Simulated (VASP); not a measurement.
Crystal: Ba2Ho3Te.

```xyz
6
Lattice="5.0248 0.0000 0.0000 0.0000 5.0248 0.0000 0.0000 0.0000 8.3631" Properties=species:S:1:pos:R:3 pbc="T T T"
Ba    2.5124    2.5124    1.9580
Ba    2.5124    2.5124    7.0096
Ho    0.0000    2.5124    4.7906
Ho    2.5124    0.0000    4.7906
Ho    0.0000    0.0000    7.5047
Te    0.0000    0.0000    2.4493
```

The cell was generated, and may not be a known phase.

| Property | Result |
| --- | --- |
| Program | VASP 6.6.1 |
| Task | relaxation of cell and atoms |
| Functional | PBE |
| Potentials or basis | VASP PAW PBE potentials, release 64 (Ba_sv, Ho_3, Te), 4f in core |
| Cutoff | 500 eV |
| k mesh | 4 × 4 × 2 |
| Occupations | gaussian, width 0.1 eV |
| Spin | no spin polarisation |

At the start: pressure 1.3 GPa; volume 35.19 Å³/atom.

Task: How do energy, volume and symmetry change on relaxing?

Result: Over 27 steps the energy falls by 24.7 meV/atom and the volume is 37.82 Å³/atom (+7.5 %); space group P4mm (No. 99, to 0.1 Å) before and after.

The path:
| step | energy change (eV) | largest force (eV/Å) | pressure (GPa) | volume (Å³) |
| --- | --- | --- | --- | --- |
| 1 | 0.0000 | 0.1441 | 1.28 | 211.16 |
| 2 | -0.0684 | 0.1729 | -0.04 | 219.80 |
| 3 | -0.0721 | 0.1871 | -0.42 | 222.75 |
| 4 | -0.0887 | 0.2024 | -0.22 | 221.21 |
| 5 | -0.0972 | 0.2313 | 0.06 | 219.21 |
| 6 | -0.1060 | 0.2065 | 0.04 | 219.23 |
| 7 | -0.1190 | 0.1215 | 0.00 | 219.28 |
| 8 | -0.1192 | 0.1314 | 0.00 | 219.29 |
| 9 | -0.1233 | 0.0917 | 0.05 | 219.27 |
| 10 | -0.1264 | 0.0905 | 0.16 | 219.23 |
| 11 | -0.1290 | 0.1138 | -0.20 | 222.54 |
| 12 | -0.1291 | 0.1109 | -0.16 | 222.11 |
| 13 | -0.1315 | 0.0979 | -0.14 | 222.46 |
| 14 | -0.1347 | 0.1003 | -0.08 | 223.27 |
| 15 | -0.1317 | 0.2356 | 0.09 | 224.87 |
| 16 | -0.1351 | 0.1400 | -0.04 | 223.70 |
| 17 | -0.1383 | 0.1258 | 0.06 | 223.47 |
| 18 | -0.1411 | 0.0997 | 0.26 | 223.03 |
| 19 | -0.1432 | 0.0700 | 0.17 | 223.94 |
| 20 | -0.1456 | 0.0645 | -0.03 | 226.08 |
| 21 | -0.1456 | 0.0702 | -0.07 | 226.55 |
| 22 | -0.1463 | 0.0578 | -0.06 | 226.68 |
| 23 | -0.1471 | 0.0436 | -0.04 | 226.94 |
| 24 | -0.1470 | 0.0813 | 0.02 | 227.45 |
| 25 | -0.1473 | 0.0599 | -0.01 | 227.15 |
| 26 | -0.1478 | 0.0452 | 0.03 | 227.06 |
| 27 | -0.1481 | 0.0282 | 0.09 | 226.94 |

Final structure:
```
Ba Ho Te
1.0
     4.89337    0.00000    0.00000
     0.00000    4.89337    0.00000
     0.00000    0.00000    9.47770
Ba Ho Te
2 3 1
Direct
  0.50000 0.50000 0.22184
  0.50000 0.50000 0.84758
  0.00000 0.50000 0.57032
  0.50000 0.00000 0.57032
  0.00000 0.00000 0.86214
  0.00000 0.00000 0.33598
```

Caveat: the k points lie up to 0.33 Å⁻¹ apart in the final cell, too coarse for converged energies and pressures of a metal.

Timing: the PBE cell relaxation behind this (6 atoms in its input) took 30 min of wall time on one MPI rank of Intel Xeon Platinum 8488C (Sapphire Rapids). Launch command: `mpirun -np 1 vasp_std > vasp.out`. The host was shared, so the time is rough.
